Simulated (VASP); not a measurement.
# ZnO in VASP: a series of runs

Runs on ZnO. Level: PBE+D3(BJ). Tasks: single point.

All numbers are computed with VASP 6.6.1; they aren't measurements. Logs are shortened: lines on timing, memory, paths and dates and some standing lists are left out, and cuts for length are marked.

## 1. The cell of the first run

The cell holds a slab with vacuum, 4 atoms: a = 3.272 Å, b = 3.272 Å, c = 17.500 Å, α = 90.00°, β = 90.00°, γ = 120.00°.

## 2. Single point, PBE+D3(BJ)

INCAR

```
PREC = Accurate
ENCUT = 520
EDIFF = 1E-6
ISMEAR = 0
SIGMA = 0.05
LREAL = False
LASPH = True
NELM = 120
ALGO = Normal
ISIF = 2
LWAVE = False
LCHARG = False
LDIPOL = True
IDIPOL = 3
DIPOL = 0.5 0.5 0.380
GGA = PE
IVDW = 12
NBANDS = 26
GGA_COMPAT = False
NELMDL = -8
```

KPOINTS

```
Automatic mesh
0
Gamma
  9 9 1
```

POSCAR

```
ZnO
1.0
    3.2718507611      0.0000000000      0.0000000000
   -1.6359253806      2.8335058765      0.0000000000
    0.0000000000      0.0000000000     17.5000000000
Zn O
2 2
Direct
    0.3333333333      0.6666666667      0.2571428571
    0.3333333333      0.6666666667      0.5028571429
    0.6666666667      0.3333333333      0.2571428571
    0.6666666667      0.3333333333      0.5028571429
```

Potentials or basis: VASP PAW PBE potentials, release 64 (Zn, O).

Started as:

```sh
> cat potpaw_PBE.64/Zn/POTCAR potpaw_PBE.64/O/POTCAR > POTCAR
> mpirun -np 1 vasp_std > vasp.out
```

OUTCAR:

```text
PREC = Accurate
   ENCUT = 520
   EDIFF = 1E-6
   ISMEAR = 0
   LREAL = False
   LASPH = True
   NELM = 120
   ISIF = 2
   GGA = PE
   IVDW = 12
   NELMDL = -8
 IVDW          = 12

 ion  position               nearest neighbor table
   1  0.333  0.667  0.257-   3 1.89   3 1.89   3 1.89
   2  0.333  0.667  0.503-   4 1.89   4 1.89   4 1.89
   3  0.667  0.333  0.257-   1 1.89   1 1.89   1 1.89
   4  0.667  0.333  0.503-   2 1.89   2 1.89   2 1.89

  LATTYP: Found a hexagonal cell.
 ALAT       =     3.2718507611
 C/A-ratio  =     5.3486547150

  Lattice vectors:

 A1 = (   3.2718507611,   0.0000000000,   0.0000000000)
 A2 = (  -1.6359253806,   2.8335058765,   0.0000000000)
 A3 = (   0.0000000000,   0.0000000000,  17.5000000000)

Analysis of symmetry for initial positions (statically):
=====================================================================
 Subroutine PRICEL returns:
 Original cell was already a primitive cell.

 Routine SETGRP: Setting up the symmetry group for a
 hexagonal supercell.

 Subroutine GETGRP returns: Found 12 space group operations
 (whereof  6 operations were pure point group operations)
 out of a pool of 24 trial point group operations.

The static configuration has the point symmetry C_3v.
 The point group associated with its full space group is D_3h.

Analysis of symmetry for dynamics (positions and initial velocities):
=====================================================================
 Subroutine PRICEL returns:
 Original cell was already a primitive cell.

 Routine SETGRP: Setting up the symmetry group for a
 hexagonal supercell.

 Subroutine GETGRP returns: Found 12 space group operations
 (whereof  6 operations were pure point group operations)
 out of a pool of 24 trial point group operations.

The dynamic configuration has the point symmetry C_3v.
 The point group associated with its full space group is D_3h.

 Subroutine INISYM returns: Found 12 space group operations
 (whereof  6 operations are pure point group operations),
 and found     1 'primitive' translations

----------------------------------------------------------------------------------------

                                     Primitive cell

  volume of cell :     162.2391

  direct lattice vectors                    reciprocal lattice vectors
     3.271850761  0.000000000  0.000000000     0.305637412  0.176459842  0.000000000
    -1.635925381  2.833505876  0.000000000     0.000000000  0.352919685  0.000000000
     0.000000000  0.000000000 17.500000000     0.000000000  0.000000000  0.057142857

  length of vectors
     3.271850761  3.271850761 17.500000000     0.352919685  0.352919685  0.057142857

  position of ions in fractional coordinates (direct lattice)
     0.333333333  0.666666667  0.257142857
     0.333333333  0.666666667  0.502857143
     0.666666667  0.333333333  0.257142857
     0.666666667  0.333333333  0.502857143

  ion indices of the primitive-cell ions
   primitive index   ion index
                 1           1
                 2           2
                 3           3
                 4           4

----------------------------------------------------------------------------------------

 KPOINTS: Automatic mesh

Automatic generation of k-mesh.
 Grid dimensions read from file:
 generate k-points for:    9    9    1

 Generating k-lattice:

  Cartesian coordinates                     Fractional coordinates (reciprocal lattice)
     0.033959712  0.019606649  0.000000000     0.111111111 -0.000000000  0.000000000
     0.000000000  0.039213298  0.000000000     0.000000000  0.111111111  0.000000000
     0.000000000  0.000000000  0.057142857     0.000000000  0.000000000  1.000000000

  Length of vectors
     0.039213298  0.039213298  0.057142857

  Shift w.r.t. Gamma in fractional coordinates (k-lattice)
     0.000000000  0.000000000  0.000000000

 Subroutine IBZKPT returns following result:
 ===========================================

 Found     12 irreducible k-points:

 Following reciprocal coordinates:
            Coordinates               Weight
  0.000000  0.000000  0.000000      1.000000
  0.111111  0.000000  0.000000      6.000000
  0.222222  0.000000  0.000000      6.000000
  0.333333  0.000000  0.000000      6.000000
  0.444444  0.000000  0.000000      6.000000
  0.111111  0.111111  0.000000      6.000000
  0.222222  0.111111  0.000000     12.000000
  0.333333  0.111111  0.000000     12.000000
  0.444444  0.111111  0.000000      6.000000
  0.222222  0.222222  0.000000      6.000000
  0.333333  0.222222  0.000000     12.000000
  0.333333  0.333333  0.000000      2.000000
   k-points           NKPTS =     12   k-points in BZ     NKDIM =     12   number of bands    NBANDS=     26
   number of dos      NEDOS =    301   number of ions     NIONS =      4
   total plane-waves  NPLWV =  80640
   dimension x,y,z NGX =    24 NGY =   24 NGZ =  140
   dimension x,y,z NGXF=    48 NGYF=   48 NGZF=  280
   ions per type =               2   2
   NGX,Y,Z   is equivalent  to a cutoff of  12.19, 12.19, 13.30 a.u.
   NGXF,Y,Z  is equivalent  to a cutoff of  24.39, 24.39, 26.60 a.u.
 SYSTEM =  unknown system
   PREC   = accura    normal or accurate (medium, high low for compatibility)
   ISTART =      0    job   : 0-new  1-cont  2-samecut
   ICHARG =      2    charge: 1-file 2-atom 10-const
   ISPIN  =      1    spin polarized calculation?
   LNONCOLLINEAR =      F non collinear calculations
   LSORBIT =      F    spin-orbit coupling
   LASPH  =      T    aspherical Exc in radial PAW
   ENCUT  =  520.0 eV  38.22 Ry    6.18 a.u.   6.08  6.08 32.54*2*pi/ulx,y,z
   NELM   =    120;   NELMIN=  2; NELMDL= -8     # of ELM steps
   EDIFF  = 0.1E-05   stopping-criterion for ELM
   LREAL  =      F    real-space projection
   EDIFFG = 0.1E-04   stopping-criterion for IOM
   NSW    =      0    number of steps for IOM
   IBRION =     -1    ionic relax: 0-MD 1-quasi-New 2-CG
   NFREE  =      0    steps in history (QN), initial steepest desc. (CG)
   ISIF   =      2    stress and relaxation
   ISYM   =      2    0-nonsym 1-usesym 2-fastsym
   POTIM  = 0.5000    time-step for ionic-motion
   TEBEG  =    0.0;   TEEND  =   0.0 temperature during run
   PSTRESS=    0.0 pullay stress
   NELECT =      36.0000    total number of electrons
   NUPDOWN=      -1.0000    fix difference up-down
   EMIN   =  10.00;   EMAX   =-10.00  energy-range for DOS
   EFERMI =   0.00;   METHOD = LEGACY
   ISMEAR =     0;   SIGMA  =   0.05  broadening in eV -4-tet -1-fermi 0-gaus
   EFERMI_NEDOS =   21; number of points for ismear=-14 and -15
   IALGO  =     38    algorithm
   IMIX   =      4    mixing-type and parameters
     AMIX     =   0.40;   BMIX     =  1.00
     AMIX_MAG =   1.60;   BMIX_MAG =  1.00
  volume/ion in A,a.u.               =      40.56       273.71
  Fermi-wavevector in a.u.,A,eV,Ry     =   0.991114  1.872935 13.365108  0.982308
  Thomas-Fermi vector in A             =   2.122833
   LORBIT       =      0    0 simple, 1 ext, 2 COOP (PROOUT), +10 PAW based schemes
   GGA     = PE    functional components
   LHFCALC =     F    Hartree Fock is set to
   AEXX    =    0.0000 exact exchange contribution
   IVDW    =    12    specifies the selected vdW correction
   LEPSILON=     F    determine dielectric tensor
   LRPA    =     F    only Hartree local field effects (RPA)
 non-spin polarized calculation
 Gauss-broadening in eV      SIGMA  =   0.05
  energy-cutoff  :      520.00
  volume of cell :      162.24
 maximum number of plane-waves:      4400
   NGX = 13   NGY = 13   NGZ = 65

 number of electron      36.0000051 magnetization

 dipolmoment           0.000000      0.000000     -0.000003 electrons x Angstroem

 Free energy of the ion-electron system (eV)
  ---------------------------------------------------
  ext. energy  EPLUGINS =         0.00000000
  ---------------------------------------------------
  free energy    TOTEN  =       -16.95685478 eV

  energy without entropy =      -16.95685478  energy(sigma->0) =      -16.95685478

 E-fermi :  -3.0877     XC(G=0):  -4.2264

 val. band max:       -3.3187448476   @ k =   0.0000   0.0000   0.0000
 cond. band min:      -1.9614802638   @ k =   0.0000   0.0000   0.0000
 fundamental gap:      1.3572645839
 Fermi energy:        -3.0876811548

 k-point     1 :       0.0000    0.0000    0.0000
  band No.  band energies     occupation
      1     -20.8592      2.00000
      2     -20.8510      2.00000
      3      -9.4968      2.00000
      4      -9.4968      2.00000
      5      -9.4955      2.00000
      6      -9.4955      2.00000
[... 18 lines left out ...]
     25       4.0864      0.00000
     26       6.9051      0.00000

 k-point     2 :       0.1111    0.0000    0.0000
  band No.  band energies     occupation
      1     -20.8037      2.00000
      2     -20.7958      2.00000
      3      -9.5218      2.00000
      4      -9.5195      2.00000
      5      -9.4134      2.00000
      6      -9.4121      2.00000
[... 18 lines left out ...]
     25       4.2025      0.00000
     26       7.0081      0.00000

 k-point     3 :       0.2222    0.0000    0.0000
  band No.  band energies     occupation
      1     -20.6603      2.00000
      2     -20.6534      2.00000
      3      -9.5441      2.00000
      4      -9.5393      2.00000
      5      -9.1807      2.00000
      6      -9.1793      2.00000
[... 18 lines left out ...]
     25       4.8903      0.00000
     26       7.1333      0.00000

 k-point     4 :       0.3333    0.0000    0.0000
  band No.  band energies     occupation
      1     -20.4924      2.00000
      2     -20.4866      2.00000
      3      -9.4708      2.00000
      4      -9.4638      2.00000
      5      -8.8633      2.00000
      6      -8.8619      2.00000
[... 18 lines left out ...]
     25       5.4801      0.00000
     26       6.1623      0.00000

 k-point     5 :       0.4444    0.0000    0.0000
  band No.  band energies     occupation
      1     -20.3799      2.00000
      2     -20.3748      2.00000
      3      -9.3213      2.00000
      4      -9.3131      2.00000
      5      -8.6241      2.00000
      6      -8.6069      2.00000
[... 18 lines left out ...]
     25       5.4489      0.00000
     26       6.1689      0.00000

 k-point     6 :       0.1111    0.1111    0.0000
  band No.  band energies     occupation
      1     -20.7041      2.00000
      2     -20.6970      2.00000
      3      -9.5439      2.00000
      4      -9.5400      2.00000
      5      -9.2534      2.00000
      6      -9.2519      2.00000
[... 18 lines left out ...]
     25       4.6752      0.00000
     26       7.2399      0.00000

 k-point     7 :       0.2222    0.1111    0.0000
  band No.  band energies     occupation
      1     -20.5482      2.00000
      2     -20.5420      2.00000
      3      -9.5056      2.00000
      4      -9.4999      2.00000
      5      -8.9662      2.00000
      6      -8.9644      2.00000
[... 18 lines left out ...]
     25       5.5391      0.00000
     26       6.3725      0.00000

 k-point     8 :       0.3333    0.1111    0.0000
  band No.  band energies     occupation
      1     -20.4075      2.00000
      2     -20.4023      2.00000
      3      -9.3556      2.00000
      4      -9.3491      2.00000
      5      -8.6450      2.00000
      6      -8.6432      2.00000
[... 18 lines left out ...]
     25       5.5106      0.00000
     26       6.0262      0.00000

 k-point     9 :       0.4444    0.1111    0.0000
  band No.  band energies     occupation
      1     -20.3510      2.00000
      2     -20.3462      2.00000
      3      -9.2402      2.00000
      4      -9.2339      2.00000
      5      -8.6268      2.00000
      6      -8.6033      2.00000
[... 18 lines left out ...]
     25       5.8410      0.00000
     26       6.6664      0.00000

 k-point    10 :       0.2222    0.2222    0.0000
  band No.  band energies     occupation
      1     -20.4191      2.00000
      2     -20.4138      2.00000
      3      -9.3609      2.00000
      4      -9.3559      2.00000
      5      -8.6452      2.00000
      6      -8.6427      2.00000
[... 18 lines left out ...]
     25       5.6126      0.00000
     26       6.2533      0.00000

 k-point    11 :       0.3333    0.2222    0.0000
  band No.  band energies     occupation
      1     -20.3338      2.00000
      2     -20.3291      2.00000
      3      -9.1647      2.00000
      4      -9.1617      2.00000
      5      -8.6061      2.00000
      6      -8.5844      2.00000
[... 18 lines left out ...]
     25       5.9471      0.00000
     26       6.6400      0.00000

 k-point    12 :       0.3333    0.3333    0.0000
  band No.  band energies     occupation
      1     -20.3049      2.00000
      2     -20.3005      2.00000
      3      -9.0565      2.00000
      4      -9.0556      2.00000
      5      -8.6055      2.00000
      6      -8.5853      2.00000
[... 18 lines left out ...]
     25       6.0731      0.00000
     26       6.3324      0.00000

------------------------ aborting loop because EDIFF is reached ----------------------------------------

 vacuum level on the upper side and lower side of the slab       (xc-potential included)        -0.143        -0.148

 Edisp (eV)   -0.40857

 E8    (eV) :    -0.1575

  FORCE on cell =-STRESS in cart. coord.  units (eV):
  Direction    XX          YY          ZZ          XY          YZ          ZX
  --------------------------------------------------------------------------------------
  -------------------------------------------------------------------------------------
  Total       0.36258     0.36258    -0.28145    -0.00000     0.00000     0.00000
  in kB       3.58059     3.58059    -2.77948    -0.00000     0.00000     0.00000
  external pressure =        1.46 kB  Pullay stress =        0.00 kB

 VOLUME and BASIS-vectors are now :
 -----------------------------------------------------------------------------
  energy-cutoff  :      520.00
  volume of cell :      162.24
      direct lattice vectors                 reciprocal lattice vectors
     3.271850761  0.000000000  0.000000000     0.305637412  0.176459842  0.000000000
    -1.635925381  2.833505876  0.000000000     0.000000000  0.352919685  0.000000000
     0.000000000  0.000000000 17.500000000     0.000000000  0.000000000  0.057142857

 POSITION                                       TOTAL-FORCE (eV/Angst)
 -----------------------------------------------------------------------------------
     -0.00000      1.88900      4.50000        -0.000000      0.000000      0.052270
     -0.00000      1.88900      8.80000        -0.000000      0.000000     -0.052270
      1.63593      0.94450      4.50000         0.000000     -0.000000      0.000441
      1.63593      0.94450      8.80000         0.000000     -0.000000     -0.000441
 -----------------------------------------------------------------------------------
    total drift:                                0.000010     -0.000006     -0.000318

  FREE ENERGIE OF THE ION-ELECTRON SYSTEM (eV)
  ---------------------------------------------------
  free  energy   TOTEN  =       -17.3654286264 eV

  energy  without entropy=      -17.3654286264  energy(sigma->0) =      -17.36542863

 vacuum level on the upper side and lower side of the slab         1.779         1.775
```

Run time: 83 s. Hardware: 1 thread of Intel Xeon Platinum 8259CL at 2.50GHz (Skylake/Cascade Lake), shared host; peak memory 0.29 GiB.

Results:

```yaml
Free_energy: -17.3654 eV
Largest_force: 0.052 eV/Å
Band_gap_on_the_k_mesh: 1.36 eV, direct
Dispersion_energy_per_atom: -0.102 eV
```

Forces on the atoms (eV/Å):
```
Zn   0.000  0.000  0.052
Zn   0.000  0.000 -0.052
O    0.000  0.000  0.000
O    0.000  0.000  0.000
```

## 3. Single point, PBE+D3(BJ)

INCAR

```
ALGO = Normal
DIPOL = 0.5 0.5 0.409
EDIFF = 1E-6
ENCUT = 520
GGA = PE
GGA_COMPAT = F
IDIPOL = 3
ISIF = 2
ISMEAR = 0
IVDW = 12
LASPH = T
LCHARG = T
LDIPOL = T
LELF = T
LREAL = F
LVACPOTAV = T
LVHAR = T
LWAVE = F
NBANDS = 26
NELM = 120
NELMDL = -8
PREC = Accurate
SIGMA = 0.05
```

KPOINTS

```
k-points
0
Gamma
  9 9 1
```

POSCAR

```
ZnO
1.0
    3.2718507611      0.0000000000      0.0000000000
   -1.6359253806      2.8335058765      0.0000000000
    0.0000000000      0.0000000000     17.5000000000
Zn O
2 2
Direct
    0.3333333333      0.6666666667      0.2571428571
    0.3333333333      0.6666666667      0.5600000000
    0.6666666667      0.3333333333      0.2571428571
    0.6666666667      0.3333333333      0.5600000000
```

Potentials or basis: VASP PAW PBE potentials, release 64 (Zn, O).

Started as:

```sh
> cat potpaw_PBE.64/Zn/POTCAR potpaw_PBE.64/O/POTCAR > POTCAR
> mpirun -np 1 vasp_std > vasp.out
```

Run time: 77 s. Hardware: 1 thread of Intel Xeon Platinum 8259CL at 2.50GHz (Skylake/Cascade Lake), shared host; peak memory 0.28 GiB.

The run converged. Its results:

```
Free energy                : -17.3231 eV
Largest force              : 0.024 eV/Å
Band gap on the k mesh     : 1.49 eV, direct
Dispersion energy per atom : -0.091 eV
```

Forces in eV/Å, atoms in the order of the input:
```
Zn   0.000  0.000  0.024
Zn   0.000  0.000 -0.024
O    0.000  0.000  0.004
O    0.000  0.000 -0.004
```

Levels at points of the mesh, in eV from the valence-band top:
| k point | band 14 | band 15 | band 16 | band 17 | band 18 | band 19 | band 20 | band 21 | band 22 | band 23 |
| --- | --- | --- | --- | --- | --- | --- | --- | --- | --- | --- |
| (0.00, 0.00, 0.00) | -2.53 | 0.00 | 0.00 | 0.00 | 0.00 | 1.49 | 1.85 | 4.32 | 5.03 | 5.41 |
